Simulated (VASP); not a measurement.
# SiTe2 in VASP: single point with r2SCAN

Aim: the single point of SiTe2 with r2SCAN.

Program: VASP 6.6.1. These are calculated values, not measurements. Logs are shortened: lines on timing, memory, paths and dates and some standing lists are left out, and cuts for length are marked.

## 1. The cell of the first run

The cell holds a slab with vacuum, 3 atoms: a = 3.802 Å, b = 3.802 Å, c = 29.905 Å, α = 90.00°, β = 90.00°, γ = 120.00°.

## 2. Single point, r2SCAN

Contents of POSCAR:

```
SiTe2
1.0
    3.8016295439      0.0000000000      0.0000000000
   -1.9008147719      3.2923077608      0.0000000000
    0.0000000000      0.0000000000     29.9047523224
Si Te
1 2
Direct
    0.0000000000      0.0000000000      0.3009555104
    0.3333333333      0.6666666667      0.3544500925
    0.6666666667      0.3333333333      0.2474609284
```

Contents of INCAR.step1:

```
SYSTEM = SiTe2
PREC = Accurate
ENCUT = 440
ISMEAR = -1
SIGMA = 0.02
LREAL = .FALSE.
LASPH = .TRUE.
NELM = 120
LDIPOL = .TRUE.
IDIPOL = 3
DIPOL = 0.5 0.5 0.301
NBANDS = 15
GGA = PE
ALGO = Normal
EDIFF = 1E-5
LWAVE = .TRUE.
LCHARG = .FALSE.
GGA_COMPAT = .FALSE.
NELMDL = -8
```

Contents of INCAR.step2:

```
SYSTEM = SiTe2
PREC = Accurate
ENCUT = 440
EDIFF = 1E-6
ISMEAR = -1
SIGMA = 0.02
LREAL = .FALSE.
LASPH = .TRUE.
NELM = 120
ALGO = Normal
ISIF = 2
LWAVE = .FALSE.
LCHARG = .TRUE.
LDIPOL = .TRUE.
IDIPOL = 3
DIPOL = 0.5 0.5 0.301
METAGGA = R2SCAN
LMIXTAU = .TRUE.
LELF = .TRUE.
LVHAR = .TRUE.
LVACPOTAV = .TRUE.
NBANDS = 15
ISTART = 1
GGA_COMPAT = .FALSE.
```

Contents of KPOINTS:

```
regular mesh
0
G
  6 6 1
  0 0 0
```

Potentials or basis: VASP PAW PBE potentials, release 64 (Si, Te).

Run with:

```bash
> cat potpaw_PBE.64/Si/POTCAR potpaw_PBE.64/Te/POTCAR > POTCAR
> cp INCAR.step1 INCAR
> mpirun -np 1 vasp_std > vasp.out
> cp INCAR.step2 INCAR
> mpirun -np 1 vasp_std > vasp.out
```

OUTCAR:

```text
SYSTEM = SiTe2
   PREC = Accurate
   ENCUT = 440
   EDIFF = 1E-6
   ISMEAR = -1
   LREAL = .FALSE.
   LASPH = .TRUE.
   NELM = 120
   ISIF = 2
   METAGGA = R2SCAN
   ISTART = 1

 ion  position               nearest neighbor table
   1  0.000  0.000  0.301-   3 2.72   3 2.72   3 2.72   2 2.72   2 2.72   2 2.72
   2  0.333  0.667  0.354-   1 2.72   1 2.72   1 2.72
   3  0.667  0.333  0.247-   1 2.72   1 2.72   1 2.72

  LATTYP: Found a hexagonal cell.
 ALAT       =     3.8016295439
 C/A-ratio  =     7.8662983800

  Lattice vectors:

 A1 = (   3.8016295439,   0.0000000000,   0.0000000000)
 A2 = (  -1.9008147719,   3.2923077608,   0.0000000000)
 A3 = (   0.0000000000,   0.0000000000,  29.9047523224)

Analysis of symmetry for initial positions (statically):
=====================================================================
 Subroutine PRICEL returns:
 Original cell was already a primitive cell.

 Routine SETGRP: Setting up the symmetry group for a
 hexagonal supercell.

 Subroutine GETGRP returns: Found 12 space group operations
 (whereof  6 operations were pure point group operations)
 out of a pool of 24 trial point group operations.

The static configuration has the point symmetry C_3v.
 The point group associated with its full space group is D_3d.

Analysis of symmetry for dynamics (positions and initial velocities):
=====================================================================
 Subroutine PRICEL returns:
 Original cell was already a primitive cell.

 Routine SETGRP: Setting up the symmetry group for a
 hexagonal supercell.

 Subroutine GETGRP returns: Found 12 space group operations
 (whereof  6 operations were pure point group operations)
 out of a pool of 24 trial point group operations.

The dynamic configuration has the point symmetry C_3v.
 The point group associated with its full space group is D_3d.

 Subroutine INISYM returns: Found 12 space group operations
 (whereof  6 operations are pure point group operations),
 and found     1 'primitive' translations

----------------------------------------------------------------------------------------

                                     Primitive cell

  volume of cell :     374.2919

  direct lattice vectors                    reciprocal lattice vectors
     3.801629544  0.000000000  0.000000000     0.263045094  0.151869156  0.000000000
    -1.900814772  3.292307761  0.000000000     0.000000000  0.303738311  0.000000000
     0.000000000  0.000000000 29.904752322     0.000000000  0.000000000  0.033439501

  length of vectors
     3.801629544  3.801629544 29.904752322     0.303738311  0.303738311  0.033439501

  position of ions in fractional coordinates (direct lattice)
     0.000000000  0.000000000  0.300955510
     0.333333333  0.666666667  0.354450093
     0.666666667  0.333333333  0.247460928

  ion indices of the primitive-cell ions
   primitive index   ion index
                 1           1
                 2           2
                 3           3

----------------------------------------------------------------------------------------

 KPOINTS: regular mesh

Automatic generation of k-mesh.
 Grid dimensions read from file:
 generate k-points for:    6    6    1

 Generating k-lattice:

  Cartesian coordinates                     Fractional coordinates (reciprocal lattice)
     0.043840849  0.025311526  0.000000000     0.166666667  0.000000000  0.000000000
     0.000000000  0.050623052  0.000000000     0.000000000  0.166666667  0.000000000
     0.000000000  0.000000000  0.033439501     0.000000000  0.000000000  1.000000000

  Length of vectors
     0.050623052  0.050623052  0.033439501

  Shift w.r.t. Gamma in fractional coordinates (k-lattice)
     0.000000000  0.000000000  0.000000000

 Subroutine IBZKPT returns following result:
 ===========================================

 Found      7 irreducible k-points:

 Following reciprocal coordinates:
            Coordinates               Weight
  0.000000  0.000000  0.000000      1.000000
  0.166667  0.000000  0.000000      6.000000
  0.333333  0.000000  0.000000      6.000000
  0.500000  0.000000  0.000000      3.000000
  0.166667  0.166667  0.000000      6.000000
  0.333333  0.166667  0.000000     12.000000
  0.333333  0.333333  0.000000      2.000000
   k-points           NKPTS =      7   k-points in BZ     NKDIM =      7   number of bands    NBANDS=     15
   number of dos      NEDOS =    301   number of ions     NIONS =      3
   total plane-waves  NPLWV = 164640
   dimension x,y,z NGX =    28 NGY =   28 NGZ =  210
   dimension x,y,z NGXF=    56 NGYF=   56 NGZF=  420
   ions per type =               1   2
   NGX,Y,Z   is equivalent  to a cutoff of  12.24, 12.24, 11.67 a.u.
   NGXF,Y,Z  is equivalent  to a cutoff of  24.49, 24.49, 23.35 a.u.
 SYSTEM =  SiTe2
   PREC   = accura    normal or accurate (medium, high low for compatibility)
   ISTART =      1    job   : 0-new  1-cont  2-samecut
   ICHARG =      0    charge: 1-file 2-atom 10-const
   ISPIN  =      1    spin polarized calculation?
   LNONCOLLINEAR =      F non collinear calculations
   LSORBIT =      F    spin-orbit coupling
   LASPH  =      T    aspherical Exc in radial PAW
   ENCUT  =  440.0 eV  32.34 Ry    5.69 a.u.   6.50  6.50 51.15*2*pi/ulx,y,z
   NELM   =    120;   NELMIN=  2; NELMDL=  0     # of ELM steps
   EDIFF  = 0.1E-05   stopping-criterion for ELM
   LREAL  =      F    real-space projection
   EDIFFG = 0.1E-04   stopping-criterion for IOM
   NSW    =      0    number of steps for IOM
   IBRION =     -1    ionic relax: 0-MD 1-quasi-New 2-CG
   NFREE  =      0    steps in history (QN), initial steepest desc. (CG)
   ISIF   =      2    stress and relaxation
   ISYM   =      2    0-nonsym 1-usesym 2-fastsym
   POTIM  = 0.5000    time-step for ionic-motion
   TEBEG  =    0.0;   TEEND  =   0.0 temperature during run
   PSTRESS=    0.0 pullay stress
   NELECT =      16.0000    total number of electrons
   NUPDOWN=      -1.0000    fix difference up-down
   EMIN   =  10.00;   EMAX   =-10.00  energy-range for DOS
   EFERMI =   0.00;   METHOD = LEGACY
   ISMEAR =    -1;   SIGMA  =   0.02  broadening in eV -4-tet -1-fermi 0-gaus
   EFERMI_NEDOS =   21; number of points for ismear=-14 and -15
   IALGO  =     38    algorithm
   IMIX   =      4    mixing-type and parameters
     AMIX     =   0.40;   BMIX     =  1.00
     AMIX_MAG =   1.60;   BMIX_MAG =  1.00
  volume/ion in A,a.u.               =     124.76       841.95
  Fermi-wavevector in a.u.,A,eV,Ry     =   0.572415  1.081708  4.458077  0.327659
  Thomas-Fermi vector in A             =   1.613279
   LORBIT       =      0    0 simple, 1 ext, 2 COOP (PROOUT), +10 PAW based schemes
   METAGGA = R2SCAN    functional components
   LHFCALC =     F    Hartree Fock is set to
   AEXX    =    0.0000 exact exchange contribution
   IVDW    =     0    specifies the selected vdW correction
   LEPSILON=     F    determine dielectric tensor
   LRPA    =     F    only Hartree local field effects (RPA)
 non-spin polarized calculation
  energy-cutoff  :      440.00
  volume of cell :      374.29
 maximum number of plane-waves:      7939
 NGX is ok and might be reduce to    28
   NGX = 13   NGY = 13   NGZ =103

 dipolmoment           0.000000      0.000000      0.000000 electrons x Angstroem

 number of electron      16.0000002 magnetization

 dipolmoment           0.000000      0.000000     -0.000000 electrons x Angstroem

 Free energy of the ion-electron system (eV)
  ---------------------------------------------------
  ext. energy  EPLUGINS =         0.00000000
  ---------------------------------------------------
  free energy    TOTEN  =       -59.39228784 eV

  energy without entropy =      -59.38765819  energy(sigma->0) =      -59.38997301

 E-fermi :  -2.4721     XC(G=0):  -2.4225

 val. band max:       -2.6820117430   @ k =   0.0000   0.0000   0.0000
 cond. band min:      -2.4720586845   @ k =   0.1667   0.0000   0.0000
 fundamental gap:      0.2099530585
 Fermi energy:        -2.4720674642

 k-point     1 :       0.0000    0.0000    0.0000
  band No.  band energies     occupation
      1     -16.5643      2.00000
      2     -14.5476      2.00000
      3      -8.7812      2.00000
      4      -4.4823      2.00000
      5      -3.3299      2.00000
      6      -3.3299      2.00000
      7      -2.6820      1.99994
      8      -2.6820      1.99994
      9      -0.9570      0.00000
     10       0.8242      0.00000
     11       0.8548      0.00000
     12       0.8548      0.00000
     13       2.0879      0.00000
     14       2.4423      0.00000
     15       2.5907      0.00000

 k-point     2 :       0.1667    0.0000    0.0000
  band No.  band energies     occupation
      1     -16.2113      2.00000
      2     -14.2913      2.00000
      3      -8.7450      2.00000
      4      -5.6569      2.00000
      5      -4.4151      2.00000
      6      -4.3045      2.00000
      7      -4.0198      2.00000
      8      -2.4721      0.99978
      9      -0.7045      0.00000
     10       1.0142      0.00000
     11       1.3372      0.00000
     12       2.1804      0.00000
     13       2.5839      0.00000
     14       2.7858      0.00000
     15       2.9963      0.00000
[... 59 lines left out ...]
      3     -10.5298      2.00000
      4      -7.7950      2.00000
      5      -6.5727      2.00000
      6      -5.8584      2.00000
      7      -4.3395      2.00000
      8      -3.5634      2.00000
      9      -1.6159      0.00000
     10       1.0902      0.00000
     11       1.7558      0.00000
     12       2.6435      0.00000
     13       3.0688      0.00000
     14       4.7328      0.00000
     15       4.8718      0.00000

 k-point     7 :       0.3333    0.3333    0.0000
  band No.  band energies     occupation
      1     -13.5550      2.00000
      2     -13.5550      2.00000
      3     -11.1409      2.00000
      4      -7.2303      2.00000
      5      -7.2303      2.00000
      6      -7.0821      2.00000
      7      -4.0060      2.00000
      8      -4.0060      2.00000
      9      -1.6629      0.00000
     10       1.8751      0.00000
     11       1.8751      0.00000
     12       2.4403      0.00000
     13       5.0984      0.00000
     14       5.0984      0.00000
     15       5.2854      0.00000

------------------------ aborting loop because EDIFF is reached ----------------------------------------

 vacuum level on the upper side and lower side of the slab       (xc-potential included)        -0.034        -0.034

  FORCE on cell =-STRESS in cart. coord.  units (eV):
  Direction    XX          YY          ZZ          XY          YZ          ZX
  --------------------------------------------------------------------------------------
  -------------------------------------------------------------------------------------
  Total        0.0614557      0.0614557     -0.1128202      0.0000000      0.0000000     -0.0000000
  in kB        0.2630647      0.2630647     -0.4829330      0.0000000      0.0000000     -0.0000000
  external PRESSURE =       0.0143988 kB  Pullay stress =       0.0000000 kB

 VOLUME and BASIS-vectors are now :
 -----------------------------------------------------------------------------
  energy-cutoff  :      440.00
  volume of cell :      374.29
      direct lattice vectors                 reciprocal lattice vectors
     3.801629544  0.000000000  0.000000000     0.263045094  0.151869156  0.000000000
    -1.900814772  3.292307761  0.000000000     0.000000000  0.303738311  0.000000000
     0.000000000  0.000000000 29.904752322     0.000000000  0.000000000  0.033439501

 POSITION                                       TOTAL-FORCE (eV/Angst)
 -----------------------------------------------------------------------------------
      0.00000      0.00000      9.00000         0.000000      0.000000      0.000000
     -0.00000      2.19487     10.59974        -0.000000      0.000000     -0.032764
      1.90081      1.09744      7.40026        -0.000000     -0.000000      0.032764
 -----------------------------------------------------------------------------------
    total drift:                                0.000000     -0.000000      0.000072

  FREE ENERGIE OF THE ION-ELECTRON SYSTEM (eV)
  ---------------------------------------------------
  free  energy   TOTEN  =       -59.3922878379 eV

  energy  without entropy=      -59.3876581920  energy(sigma->0) =      -59.38997301

 vacuum level on the upper side and lower side of the slab         2.474         2.474
```

Run time: 7.8 min. Hardware: 1 thread of Intel Xeon 8481C, shared host; peak memory 0.45 GiB.

What came out:

- Free energy: -59.3923 eV
- Largest force: 0.033 eV/Å
- Band gap on the k mesh: zero (bands 8 and 9 overlap by 0.46 eV)
- Work function of the upper face: 4.95 eV
- Work function of the lower face: 4.95 eV

Forces on the atoms (eV/Å):
```
Si   0.000  0.000  0.000
Te   0.000  0.000 -0.033
Te   0.000  0.000  0.033
```

Levels at points of the mesh, in eV from the Fermi level:
```tsv
k point	band 5	band 6	band 7	band 8	band 9	band 10	band 11	band 12
(0.00, 0.00, 0.00)	-0.86	-0.86	-0.21	-0.21	1.52	3.30	3.33	3.33
(0.50, 0.00, 0.00)	-3.15	-3.12	-1.52	-0.70	-0.46	3.11	4.03	4.68
```

Caveat: the PAW data sets were made with another functional, which shifts forces and pressure a little; spin-orbit coupling is left out, which moves the levels of the heavy elements.

The gap in the log of VASP goes by the Fermi energy; the results here count the filled bands.